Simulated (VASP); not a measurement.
# AlN (F-43m) in VASP: single point with PBE

Aim: the single point of AlN with PBE.

Everything below comes from runs of VASP 6.6.1. Logs are shortened: lines on timing, memory, paths and dates and some standing lists are left out, and cuts for length are marked.

**1. The cell of the first run**

It takes space group F-43m (No. 216, cubic). The conventional cell has a = 4.403 Å, b = 4.403 Å, c = 4.403 Å, α = 90.00°, β = 90.00°, γ = 90.00°. Within 2.5 Å of Al (site symmetry -43m) lie 4 N at 1.91 Å. N (site symmetry -43m) has 4 Al at 1.91 Å within 2.5 Å.

**2. Single point, PBE**

Contents of INCAR:

```
PREC = Accurate
ENCUT = 520
EDIFF = 1E-6
ISMEAR = 0
SIGMA = 0.02
LREAL = F
LASPH = T
NELM = 100
ALGO = Normal
ISIF = 2
LWAVE = F
LCHARG = F
GGA = PE
NBANDS = 21
```

Contents of KPOINTS:

```
Automatic mesh
0
Gamma
  10 10 10
```

Contents of POSCAR:

```
AlN
1.0
    0.0000000000      2.2016212750     -2.2016212750
    4.4032425499      0.0000000000      0.0000000000
   -2.2016212750     -4.4032425499     -2.2016212750
Al N
3 3
Direct
    0.0000000000      0.0000000000      0.0000000000
    0.3333333333      0.3333333333      0.6666666667
    0.6666666667      0.6666666667      0.3333333333
    0.8333333333      0.5833333333      0.6666666667
    0.1666666667      0.9166666667      0.3333333333
    0.5000000000      0.2500000000      0.0000000000
```

Potentials or basis: VASP PAW PBE potentials, release 64 (Al, N).

Launch:

```bash
$ cat potpaw_PBE.64/Al/POTCAR potpaw_PBE.64/N/POTCAR > POTCAR
$ mpirun -np 1 vasp_std > vasp.out
```

OUTCAR:

```text
PREC = Accurate
   ENCUT = 520
   EDIFF = 1E-6
   ISMEAR = 0
   LREAL = F
   LASPH = T
   NELM = 100
   ISIF = 2
   GGA = PE

 ion  position               nearest neighbor table
   1  0.000  0.000  0.000-   5 1.91   4 1.91   6 1.91   6 1.91   2 3.11   3 3.11   2 3.11   3 3.11
                             3 3.11   2 3.11   2 3.11   3 3.11   3 3.11   2 3.11
   2  0.333  0.333  0.667-   6 1.91   5 1.91   4 1.91   4 1.91   3 3.11   1 3.11   3 3.11   1 3.11
                             1 3.11   3 3.11   1 3.11   1 3.11   3 3.11   3 3.11
   3  0.667  0.667  0.333-   6 1.91   5 1.91   5 1.91   4 1.91   2 3.11   2 3.11   1 3.11   1 3.11
                             1 3.11   2 3.11   1 3.11   1 3.11   2 3.11   2 3.11
   4  0.833  0.583  0.667-   1 1.91   2 1.91   2 1.91   3 1.91
   5  0.167  0.917  0.333-   1 1.91   2 1.91   3 1.91   3 1.91
   6  0.500  0.250  0.000-   2 1.91   3 1.91   1 1.91   1 1.91

  LATTYP: Found a body centered orthorhombic cell.
 ALAT       =     3.1135626663
 B/A-ratio  =     1.4142135623
 C/A-ratio  =     3.0000000000

  Lattice vectors:

 A1 = (   2.2016212750,   4.4032425499,   2.2016212750)
 A2 = (  -2.2016212749,   2.2016212749,   4.4032425500)
 A3 = (   2.2016212749,  -4.4032425499,  -2.2016212750)

Analysis of symmetry for initial positions (statically):
=====================================================================
 Subroutine PRICEL returns following result:

  LATTYP: Found a face centered cubic cell.
 ALAT       =     4.4032425493

  Lattice vectors:

 A1 = (  -0.0000000007,   2.2016212743,  -2.2016212750)
 A2 = (   2.2016212747,   2.2016212747,   0.0000000000)
 A3 = (   2.2016212745,  -0.0000000004,  -2.2016212750)

   3 primitive cells build up your supercell.

 Routine SETGRP: Setting up the symmetry group for a
 body centered orthorhombic supercell.

 Subroutine GETGRP returns: Found  4 space group operations
 (whereof  4 operations were pure point group operations)
 out of a pool of  8 trial point group operations.

The static configuration has the point symmetry C_2v.

Analysis of symmetry for dynamics (positions and initial velocities):
=====================================================================
 Subroutine PRICEL returns following result:

  LATTYP: Found a face centered cubic cell.
 ALAT       =     4.4032425493

  Lattice vectors:

 A1 = (  -0.0000000007,   2.2016212743,  -2.2016212750)
 A2 = (   2.2016212747,   2.2016212747,   0.0000000000)
[... 112 lines left out ...]
   LREAL  =      F    real-space projection
   EDIFFG = 0.1E-04   stopping-criterion for IOM
   NSW    =      0    number of steps for IOM
   IBRION =     -1    ionic relax: 0-MD 1-quasi-New 2-CG
   NFREE  =      0    steps in history (QN), initial steepest desc. (CG)
   ISIF   =      2    stress and relaxation
   ISYM   =      2    0-nonsym 1-usesym 2-fastsym
   POTIM  = 0.5000    time-step for ionic-motion
   TEBEG  =    0.0;   TEEND  =   0.0 temperature during run
   PSTRESS=    0.0 pullay stress
   NELECT =      24.0000    total number of electrons
   NUPDOWN=      -1.0000    fix difference up-down
   EMIN   =  10.00;   EMAX   =-10.00  energy-range for DOS
   EFERMI =   0.00;   METHOD = LEGACY
   ISMEAR =     0;   SIGMA  =   0.02  broadening in eV -4-tet -1-fermi 0-gaus
   EFERMI_NEDOS =   21; number of points for ismear=-14 and -15
   IALGO  =     38    algorithm
   IMIX   =      4    mixing-type and parameters
     AMIX     =   0.40;   BMIX     =  1.00
     AMIX_MAG =   1.60;   BMIX_MAG =  1.00
  volume/ion in A,a.u.               =      10.67        72.02
  Fermi-wavevector in a.u.,A,eV,Ry     =   1.180372  2.230580 18.956697  1.393278
  Thomas-Fermi vector in A             =   2.316666
   LORBIT       =      0    0 simple, 1 ext, 2 COOP (PROOUT), +10 PAW based schemes
   GGA     = PE    functional components
   LHFCALC =     F    Hartree Fock is set to
   AEXX    =    0.0000 exact exchange contribution
   IVDW    =     0    specifies the selected vdW correction
   LEPSILON=     F    determine dielectric tensor
   LRPA    =     F    only Hartree local field effects (RPA)
 non-spin polarized calculation
 Gauss-broadening in eV      SIGMA  =   0.02
  energy-cutoff  :      520.00
  volume of cell :       64.03
 maximum number of plane-waves:      1738
   NGX = 11   NGY = 17   NGZ = 21

 number of electron      23.9999999 magnetization

 Free energy of the ion-electron system (eV)
  ---------------------------------------------------
  ext. energy  EPLUGINS =         0.00000000
  ---------------------------------------------------
  free energy    TOTEN  =       -44.54229179 eV

  energy without entropy =      -44.54229179  energy(sigma->0) =      -44.54229179

 E-fermi :   5.8970     XC(G=0): -10.8288

 val. band max:        5.7441360179   @ k =   0.0000   0.0000   0.0000
 cond. band min:       9.0497155799   @ k =   0.5000   0.0000   0.0000
 fundamental gap:      3.3055795620
 Fermi energy:         5.8969689832

 k-point     1 :       0.0000    0.0000    0.0000
  band No.  band energies     occupation
      1      -9.0979      2.00000
      2      -6.6411      2.00000
      3      -6.6411      2.00000
      4       1.5196      2.00000
      5       1.5196      2.00000
      6       2.1248      2.00000
[... 565 lines left out ...]
     20      17.8766      0.00000
     21      17.9852      0.00000

 [... further k-points ...]

------------------------ aborting loop because EDIFF is reached ----------------------------------------

  FORCE on cell =-STRESS in cart. coord.  units (eV):
  Direction    XX          YY          ZZ          XY          YZ          ZX
  --------------------------------------------------------------------------------------
  -------------------------------------------------------------------------------------
  Total       -0.1051712     -0.1050769     -0.1050769     -0.0000000     -0.0000358     -0.0000000
  in kB       -2.6316523     -2.6292911     -2.6292911     -0.0000000     -0.0008953     -0.0000000
  external PRESSURE =      -2.6300782 kB  Pullay stress =       0.0000000 kB

 VOLUME and BASIS-vectors are now :
 -----------------------------------------------------------------------------
  energy-cutoff  :      520.00
  volume of cell :       64.03
      direct lattice vectors                 reciprocal lattice vectors
     0.000000000  2.201621275 -2.201621275     0.000000000  0.151403576 -0.302807151
     4.403242550  0.000000000  0.000000000     0.227105364 -0.075701788 -0.075701788
    -2.201621275 -4.403242550 -2.201621275     0.000000000 -0.151403576 -0.151403576

 POSITION                                       TOTAL-FORCE (eV/Angst)
 -----------------------------------------------------------------------------------
      0.00000      0.00000      0.00000         0.000009      0.000000     -0.000000
     -0.00000     -2.20162     -2.20162         0.000009     -0.000000      0.000000
      2.20162      0.00000     -2.20162         0.000009     -0.000000     -0.000000
      1.10081     -1.10081     -3.30243        -0.000009     -0.000000      0.000000
      3.30243     -1.10081     -1.10081        -0.000009      0.000000     -0.000000
      1.10081      1.10081     -1.10081        -0.000009      0.000000      0.000000
 -----------------------------------------------------------------------------------
    total drift:                               -0.000012     -0.000004     -0.000005

  FREE ENERGIE OF THE ION-ELECTRON SYSTEM (eV)
  ---------------------------------------------------
  free  energy   TOTEN  =       -44.5422917940 eV

  energy  without entropy=      -44.5422917940  energy(sigma->0) =      -44.54229179
```

It took 2.6 min on 1 thread of Intel Xeon Platinum 8488C (Sapphire Rapids), shared host; peak memory 0.3 GiB.

Results:

- Free energy: -44.5423 eV
- Pressure: -0.3 GPa
- Band gap on the k mesh: 3.31 eV

A k mesh can miss the band edges.
